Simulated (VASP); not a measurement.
K, 1 atom in the cell. It takes space group Pm-3m (No. 221, cubic). The conventional cell has a = 4.299 Å, b = 4.299 Å, c = 4.299 Å, α = 90.00°, β = 90.00°, γ = 90.00°. Within 5.6 Å of K (site symmetry m-3m) lie 6 K at 4.30 Å. This isn't the form of K at room conditions, which is bcc.

- Program: VASP 6.6.1
- Task: single point
- Functional: r2SCAN
- Potentials or basis: VASP PAW PBE potentials, release 64 (K_sv)
- Cutoff: 550 eV
- k mesh: 8 × 8 × 8
- Occupations: fermi-dirac, width 0.1 eV
- Spin: no spin polarisation
- Dipole correction: no
- Further INCAR settings: ALGO = Normal; EDIFF = 1e-06; NBANDS = 10

Potentials or basis: VASP PAW PBE potentials, release 64 (K_sv).

Command:

```sh
$ cat potpaw_PBE.64/K_sv/POTCAR > POTCAR
$ cp INCAR.step1 INCAR
$ mpirun -np 1 vasp_std > vasp.out
$ cp INCAR.step2 INCAR
$ mpirun -np 1 vasp_std > vasp.out
```

Hardware: 1 thread of Intel Xeon 8481C, with other jobs on the host.

Q: How long does it take, and how much memory?

A: Wall time 120 s on 1 thread of Intel Xeon 8481C, with other jobs on the host, peak memory 0.22 GiB. Counts: k points 35.
